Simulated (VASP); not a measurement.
# As in VASP: a series of runs

The runs below take As through single point, with HSE06, r2SCAN, PBE.

Program: VASP 6.6.1. These are calculated values, not measurements. Logs are shortened: lines on timing, memory, paths and dates and some standing lists are left out, and cuts for length are marked.

## 1. The cell of the first run

The cell holds a slab with vacuum, 2 atoms: a = 3.718 Å, b = 3.718 Å, c = 26.416 Å, α = 90.00°, β = 90.00°, γ = 120.00°.

## 2. Single point, HSE06 (strain +4.0%)

The input, POSCAR:

```
As
1.0
    3.7178974185      0.0000000000      0.0000000000
   -1.8589487092      3.2197936131      0.0000000000
    0.0000000000      0.0000000000     26.4156438000
As
2
Direct
    0.3333333333      0.6666666667      0.3212653415
    0.6666666667      0.3333333333      0.3718020711
```

The input, INCAR.step1:

```
PREC = Accurate ; ENCUT = 520
EDIFF = 1E-5 ; ISMEAR = 0
SIGMA = 0.01 ; LREAL = False
LASPH = True ; NELM = 60
ALGO = Normal ; ISIF = 2
LWAVE = True ; LCHARG = False
LDIPOL = True ; IDIPOL = 3
DIPOL = 0.5 0.5 0.347 ; GGA = PE
NBANDS = 12
```

The input, INCAR.step2:

```
PREC = Accurate ; ENCUT = 520
EDIFF = 1E-6 ; ISMEAR = 0
SIGMA = 0.01 ; LREAL = False
LASPH = True ; NELM = 60
ALGO = Normal ; ISIF = 2
LWAVE = False ; LCHARG = False
LDIPOL = True ; IDIPOL = 3
DIPOL = 0.5 0.5 0.347 ; GGA = PE
LHFCALC = True ; HFSCREEN = 0.2079
PRECFOCK = Normal ; ISTART = 1
NBANDS = 12
```

The input, KPOINTS:

```
regular mesh
0
Gamma
  6 6 1
```

Potentials or basis: VASP PAW PBE potentials, release 64 (As).

The run is started by

```console
> cat potpaw_PBE.64/As/POTCAR > POTCAR
> cp INCAR.step1 INCAR
> mpirun -np 1 vasp_std > vasp.out
> cp INCAR.step2 INCAR
> mpirun -np 1 vasp_std > vasp.out
```

OUTCAR:

```text
PREC = Accurate
   ENCUT = 520
   EDIFF = 1E-6
   ISMEAR = 0
   LREAL = False
   LASPH = True
   NELM = 60
   ISIF = 2
   GGA = PE
   LHFCALC = True
   HFSCREEN = 0.2079
   PRECFOCK = Normal
   ISTART = 1

 ion  position               nearest neighbor table
   1  0.333  0.667  0.321-   2 2.53   2 2.53   2 2.53
   2  0.667  0.333  0.372-   1 2.53   1 2.53   1 2.53

  LATTYP: Found a hexagonal cell.
 ALAT       =     3.7178974185
 C/A-ratio  =     7.1049953311

  Lattice vectors:

 A1 = (   3.7178974185,   0.0000000000,   0.0000000000)
 A2 = (  -1.8589487092,   3.2197936131,   0.0000000000)
 A3 = (   0.0000000000,   0.0000000000,  26.4156438000)

Analysis of symmetry for initial positions (statically):
=====================================================================
 Subroutine PRICEL returns:
 Original cell was already a primitive cell.

 Routine SETGRP: Setting up the symmetry group for a
 hexagonal supercell.

 Subroutine GETGRP returns: Found 12 space group operations
 (whereof  6 operations were pure point group operations)
 out of a pool of 24 trial point group operations.

The static configuration has the point symmetry C_3v.
 The point group associated with its full space group is D_3d.

Analysis of symmetry for dynamics (positions and initial velocities):
=====================================================================
 Subroutine PRICEL returns:
 Original cell was already a primitive cell.

 Routine SETGRP: Setting up the symmetry group for a
 hexagonal supercell.

 Subroutine GETGRP returns: Found 12 space group operations
 (whereof  6 operations were pure point group operations)
 out of a pool of 24 trial point group operations.

The dynamic configuration has the point symmetry C_3v.
 The point group associated with its full space group is D_3d.

 Subroutine INISYM returns: Found 12 space group operations
 (whereof  6 operations are pure point group operations),
 and found     1 'primitive' translations

----------------------------------------------------------------------------------------

                                     Primitive cell

  volume of cell :     316.2180

  direct lattice vectors                    reciprocal lattice vectors
     3.717897419  0.000000000  0.000000000     0.268969228  0.155289456  0.000000000
    -1.858948709  3.219793613  0.000000000     0.000000000  0.310578913  0.000000000
     0.000000000  0.000000000 26.415643800     0.000000000  0.000000000  0.037856355

  length of vectors
     3.717897419  3.717897418 26.415643800     0.310578913  0.310578913  0.037856355

  position of ions in fractional coordinates (direct lattice)
     0.333333333  0.666666667  0.321265342
     0.666666667  0.333333333  0.371802071

  ion indices of the primitive-cell ions
   primitive index   ion index
                 1           1
                 2           2

----------------------------------------------------------------------------------------

 KPOINTS: regular mesh

Automatic generation of k-mesh.
 Grid dimensions read from file:
 generate k-points for:    6    6    1

 Generating k-lattice:

  Cartesian coordinates                     Fractional coordinates (reciprocal lattice)
     0.044828205  0.025881576  0.000000000     0.166666667  0.000000000  0.000000000
     0.000000000  0.051763152  0.000000000     0.000000000  0.166666667  0.000000000
     0.000000000  0.000000000  0.037856355     0.000000000  0.000000000  1.000000000

  Length of vectors
     0.051763152  0.051763152  0.037856355

  Shift w.r.t. Gamma in fractional coordinates (k-lattice)
     0.000000000  0.000000000  0.000000000

 Subroutine IBZKPT returns following result:
 ===========================================

 Found      7 irreducible k-points:

 Following reciprocal coordinates:
            Coordinates               Weight
  0.000000  0.000000  0.000000      1.000000
  0.166667  0.000000  0.000000      6.000000
  0.333333  0.000000  0.000000      6.000000
  0.500000 -0.000000  0.000000      3.000000
  0.166667  0.166667  0.000000      6.000000
  0.333333  0.166667  0.000000     12.000000
  0.333333  0.333333  0.000000      2.000000
   k-points           NKPTS =      7   k-points in BZ     NKDIM =     36   number of bands    NBANDS=     12
   number of dos      NEDOS =    301   number of ions     NIONS =      2
   total plane-waves  NPLWV = 153664
   dimension x,y,z NGX =    28 NGY =   28 NGZ =  196
   dimension x,y,z NGXF=    56 NGYF=   56 NGZF=  392
   ions per type =               2
   NGX,Y,Z   is equivalent  to a cutoff of  12.52, 12.52, 12.34 a.u.
   NGXF,Y,Z  is equivalent  to a cutoff of  25.04, 25.04, 24.67 a.u.
 SYSTEM =  unknown system
   PREC   = accura    normal or accurate (medium, high low for compatibility)
   ISTART =      1    job   : 0-new  1-cont  2-samecut
   ICHARG =      0    charge: 1-file 2-atom 10-const
   ISPIN  =      1    spin polarized calculation?
   LNONCOLLINEAR =      F non collinear calculations
   LSORBIT =      F    spin-orbit coupling
   LASPH  =      T    aspherical Exc in radial PAW
   ENCUT  =  520.0 eV  38.22 Ry    6.18 a.u.   6.91  6.91 49.12*2*pi/ulx,y,z
   NELM   =     60;   NELMIN=  2; NELMDL=  0     # of ELM steps
   EDIFF  = 0.1E-05   stopping-criterion for ELM
   LREAL  =      F    real-space projection
   EDIFFG = 0.1E-04   stopping-criterion for IOM
   NSW    =      0    number of steps for IOM
   IBRION =     -1    ionic relax: 0-MD 1-quasi-New 2-CG
   NFREE  =      0    steps in history (QN), initial steepest desc. (CG)
   ISIF   =      2    stress and relaxation
   ISYM   =      3    0-nonsym 1-usesym 2-fastsym
   POTIM  = 0.5000    time-step for ionic-motion
   TEBEG  =    0.0;   TEEND  =   0.0 temperature during run
   PSTRESS=    0.0 pullay stress
   NELECT =      10.0000    total number of electrons
   NUPDOWN=      -1.0000    fix difference up-down
   EMIN   =  10.00;   EMAX   =-10.00  energy-range for DOS
   EFERMI =   0.00;   METHOD = LEGACY
   ISMEAR =     0;   SIGMA  =   0.01  broadening in eV -4-tet -1-fermi 0-gaus
   EFERMI_NEDOS =   21; number of points for ismear=-14 and -15
   IALGO  =     38    algorithm
   IMIX   =      1    mixing-type and parameters
     AMIX     =   0.40;   BMIX     =  1.00
     AMIX_MAG =   1.60;   BMIX_MAG =  1.00
  volume/ion in A,a.u.               =     158.11      1066.97
  Fermi-wavevector in a.u.,A,eV,Ry     =   0.517701  0.978314  3.646561  0.268015
  Thomas-Fermi vector in A             =   1.534241
   LORBIT       =      0    0 simple, 1 ext, 2 COOP (PROOUT), +10 PAW based schemes
   GGA     = PE    functional components
   LHFCALC =     T    Hartree Fock is set to
   PRECFOCK=normal    Normal, Fast or Accurate (Low or Medium for compatibility)
   ENCUT4O =  -1.0   cutoff for four orbital integrals eV
   NKREDX  =     1    reduce k-point grid by
   NKREDY  =     1    reduce k-point grid by
   NKREDZ  =     1    reduce k-point grid by
   AEXX    =    0.2500 exact exchange contribution
   HFSCREEN=    0.2079 screening length (either q_TF or 0.3 A-1)
   HFSCREENC=   0.2079 screening length for correlation (either q_TF or 0.3 A-1)
   ENCUTFOCK=  -1.0 apply spherical cutoff to Coloumb kernel
   IVDW    =     0    specifies the selected vdW correction
   LEPSILON=     F    determine dielectric tensor
   LRPA    =     F    only Hartree local field effects (RPA)
 non-spin polarized calculation
 Gauss-broadening in eV      SIGMA  =   0.01
  energy-cutoff  :      520.00
  volume of cell :      316.22
 maximum number of plane-waves:      8559
 NGX is ok and might be reduce to    28

 dipolmoment           0.000000      0.000000      0.000000 electrons x Angstroem

 number of electron      10.0000001 magnetization

 dipolmoment           0.000000      0.000000     -0.000002 electrons x Angstroem

 Free energy of the ion-electron system (eV)
  ---------------------------------------------------
  ext. energy  EPLUGINS =         0.00000000
  ---------------------------------------------------
  free energy    TOTEN  =       -11.13778306 eV

  energy without entropy =      -11.13778306  energy(sigma->0) =      -11.13778306

 E-fermi :  -4.6291     XC(G=0):  -1.5954

 val. band max:       -4.6728440163   @ k =   0.1667   0.0000   0.0000
 cond. band min:      -2.5431423255   @ k =   0.0000   0.0000   0.0000
 fundamental gap:      2.1297016907
 Fermi energy:        -4.6290593772

 k-point     1 :       0.0000    0.0000    0.0000
  band No.  band energies     occupation
      1     -19.0932      2.00000
      2     -12.1242      2.00000
      3      -4.9660      2.00000
      4      -4.9660      2.00000
      5      -4.7280      2.00000
      6      -2.5431      0.00000
      7      -0.5839      0.00000
      8      -0.5839      0.00000
      9       1.0021      0.00000
     10       1.2054      0.00000
     11       1.5836      0.00000
     12       1.9286      0.00000

 k-point     2 :       0.1667    0.0000    0.0000
  band No.  band energies     occupation
      1     -18.7193      2.00000
      2     -12.2283      2.00000
      3      -7.0422      2.00000
      4      -5.5968      2.00000
      5      -4.6728      2.00000
      6      -1.8651      0.00000
      7      -0.1122      0.00000
      8       0.1100      0.00000
      9       1.4145      0.00000
     10       1.6208      0.00000
     11       1.9823      0.00000
     12       2.3301      0.00000
[... 46 lines left out ...]
 k-point     6 :       0.3333    0.1667    0.0000
  band No.  band energies     occupation
      1     -16.7347      2.00000
      2     -14.2475      2.00000
      3      -8.3824      2.00000
      4      -7.3908      2.00000
      5      -5.7088      2.00000
      6      -0.9935      0.00000
      7      -0.3363      0.00000
      8       0.5283      0.00000
      9       3.1582      0.00000
     10       3.6796      0.00000
     11       4.1844      0.00000
     12       4.5118      0.00000

 k-point     7 :       0.3333    0.3333    0.0000
  band No.  band energies     occupation
      1     -15.4688      2.00000
      2     -15.4688      2.00000
      3      -9.1533      2.00000
      4      -6.5592      2.00000
      5      -6.5592      2.00000
      6      -1.5673      0.00000
      7       0.9068      0.00000
      8       0.9068      0.00000
      9       4.1631      0.00000
     10       4.7297      0.00000
     11       4.7298      0.00000
     12       5.5826      0.00000

------------------------ aborting loop because EDIFF is reached ----------------------------------------

 vacuum level on the upper side and lower side of the slab       (xc-potential included)         0.001         0.001

  FORCE on cell =-STRESS in cart. coord.  units (eV):
  Direction    XX          YY          ZZ          XY          YZ          ZX
  --------------------------------------------------------------------------------------
  -------------------------------------------------------------------------------------
  Total       -1.9510176     -1.9510176     -0.1387469     -0.0000000      0.0000000     -0.0000000
  in kB       -9.8851925     -9.8851925     -0.7029871     -0.0000000      0.0000000     -0.0000000
  external PRESSURE =      -6.8244574 kB  Pullay stress =       0.0000000 kB

 VOLUME and BASIS-vectors are now :
 -----------------------------------------------------------------------------
  energy-cutoff  :      520.00
  volume of cell :      316.22
      direct lattice vectors                 reciprocal lattice vectors
     3.717897419  0.000000000  0.000000000     0.268969228  0.155289456  0.000000000
    -1.858948709  3.219793613  0.000000000     0.000000000  0.310578913  0.000000000
     0.000000000  0.000000000 26.415643800     0.000000000  0.000000000  0.037856355

 POSITION                                       TOTAL-FORCE (eV/Angst)
 -----------------------------------------------------------------------------------
     -0.00000      2.14653      8.48643        -0.000000      0.000000      0.097815
      1.85895      1.07326      9.82139         0.000000     -0.000000     -0.097815
 -----------------------------------------------------------------------------------
    total drift:                                0.000000     -0.000000     -0.000003

  FREE ENERGIE OF THE ION-ELECTRON SYSTEM (eV)
  ---------------------------------------------------
  free  energy   TOTEN  =       -11.1377830582 eV

  energy  without entropy=      -11.1377830582  energy(sigma->0) =      -11.13778306

 vacuum level on the upper side and lower side of the slab         1.354         1.354
```

It took 9 min on 1 thread of Intel Xeon 6975P-C (Granite Rapids), shared host; peak memory 0.51 GiB.

What came out:

- Free energy: -11.1378 eV
- Largest force: 0.098 eV/Å
- Band gap on the k mesh: 2.13 eV (least direct gap 2.18 eV)

Forces in eV/Å, atoms in the order of the input:
```
As   0.000  0.000  0.098
As   0.000  0.000 -0.098
```

Caveat: the cell differs from its parent crystal (strain +4.0%); the PAW data sets were made with another functional, which shifts forces and pressure a little.

## 3. Single point, r2SCAN (strain +2.0%)

The input, POSCAR:

```
As
1.0
    3.6463993912      0.0000000000      0.0000000000
   -1.8231996956      3.1578745052      0.0000000000
    0.0000000000      0.0000000000     26.4156438000
As
2
Direct
    0.3333333333      0.6666666667      0.3209572418
    0.6666666667      0.3333333333      0.3721101708
```

The input, INCAR.step1:

```
PREC = Accurate
ENCUT = 440
ISMEAR = 0
SIGMA = 0.01
LREAL = F
LASPH = T
NELM = 120
LDIPOL = T
IDIPOL = 3
DIPOL = 0.5 0.5 0.347
NBANDS = 12
GGA = PE
ALGO = Normal
EDIFF = 1E-5
LWAVE = T
LCHARG = F
GGA_COMPAT = F
NELMDL = -8
```

The input, INCAR.step2:

```
PREC = Accurate
ENCUT = 440
EDIFF = 1E-6
ISMEAR = 0
SIGMA = 0.01
LREAL = F
LASPH = T
NELM = 120
ALGO = Normal
ISIF = 2
LWAVE = F
LCHARG = T
LDIPOL = T
IDIPOL = 3
DIPOL = 0.5 0.5 0.347
METAGGA = R2SCAN
LMIXTAU = T
LELF = T
LVHAR = T
LVACPOTAV = T
NBANDS = 12
ISTART = 1
GGA_COMPAT = F
```

The input, KPOINTS:

```
regular mesh
0
Gamma
  12 12 1
```

Potentials or basis: VASP PAW PBE potentials, release 64 (As).

The run is started by

```console
> cat potpaw_PBE.64/As/POTCAR > POTCAR
> cp INCAR.step1 INCAR
> mpirun -np 1 vasp_std > vasp.out
> cp INCAR.step2 INCAR
> mpirun -np 1 vasp_std > vasp.out
```

Run time: 8.7 min. Hardware: 1 thread of Intel Xeon 8481C, shared host; peak memory 0.41 GiB.

Results (log left out):

```
Free energy            : -29.3631 eV
Largest force          : 0.063 eV/Å
Band gap on the k mesh : 2.10 eV (least direct gap 2.27 eV)
```

Forces in eV/Å, atoms in the order of the input:
```
As   0.000  0.000 -0.063
As   0.000  0.000  0.063
```

Levels at points of the mesh, in eV from the valence-band top:
```csv
k point,band 2,band 3,band 4,band 5,band 6,band 7,band 8,band 9
"(0.00, 0.00, 0.00)",-7.00,-0.11,-0.06,-0.06,2.23,3.78,3.78,5.77
"(0.50, 0.00, 0.00)",-9.27,-3.20,-1.95,-1.26,2.36,3.86,5.04,7.19
```

Caveat: the cell differs from its parent crystal (strain +2.0%); the PAW data sets were made with another functional, which shifts forces and pressure a little.

[end of part 1 of 2]
